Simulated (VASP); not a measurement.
Runs of VASP 6.6.1 on NaI. The structure is that of space group Fm-3m (No. 225), or close to it. The cells are those of the table. 

| task | level | cell | k mesh | grid for exact exchange (PRECFOCK) | share of exact exchange | screening parameter | gap on the mesh (eV) | pressure (GPa) |
| --- | --- | --- | --- | --- | --- | --- | --- | --- |
| single point | HSE06 | a = 4.573 Å, angles 60.0°, 2 atoms | 6 × 6 × 6 | Normal | 0.25 | 0.2079 1/Å | 4.66 | 0.2 |
| relaxation of the atoms | r2SCAN | atoms relaxed from a = 4.542 Å, angles 60.0°, 2 atoms | 8 × 8 × 8 | - | - | - | (a) | 0.2 |
| relaxation of the atoms | r2SCAN | atoms relaxed from a = 4.511 Å, angles 60.0°, 2 atoms | 8 × 8 × 8 | - | - | - | 4.58 | 0.6 |
| relaxation of the atoms | r2SCAN | atoms relaxed from a = 4.479 Å, angles 60.0°, 2 atoms | 8 × 8 × 8 | - | - | - | 4.65 | 1.1 |

Alike in all rows: potentials or basis VASP PAW PBE potentials, release 64 (Na_pv, I); no spin polarisation; cutoff (eV) 520; smearing fermi-dirac 0.02 eV.

**Question.** Fill in the values left out.

**Answer.** (a) 4.51.

Caveats: the PAW data sets were made with another functional, which shifts forces and pressure a little; spin-orbit coupling is left out, which moves the levels of the heavy elements; the relaxation stopped at its first step, so nothing moved (at least some runs).

A k mesh can miss the band edges, and the runs leave out spin-orbit coupling on I.

Wall times with 2 atoms in the input: r2SCAN relaxation (3 runs), 2.8 to 3.2 min each on one MPI rank of virtual AMD Turin; HSE06 single point, 32 min on one MPI rank of Intel Xeon Platinum 8488C (Sapphire Rapids). Launch command: `mpirun -np 1 vasp_std > vasp.out`. This isn't a like-for-like benchmark. The hosts were shared with other jobs.
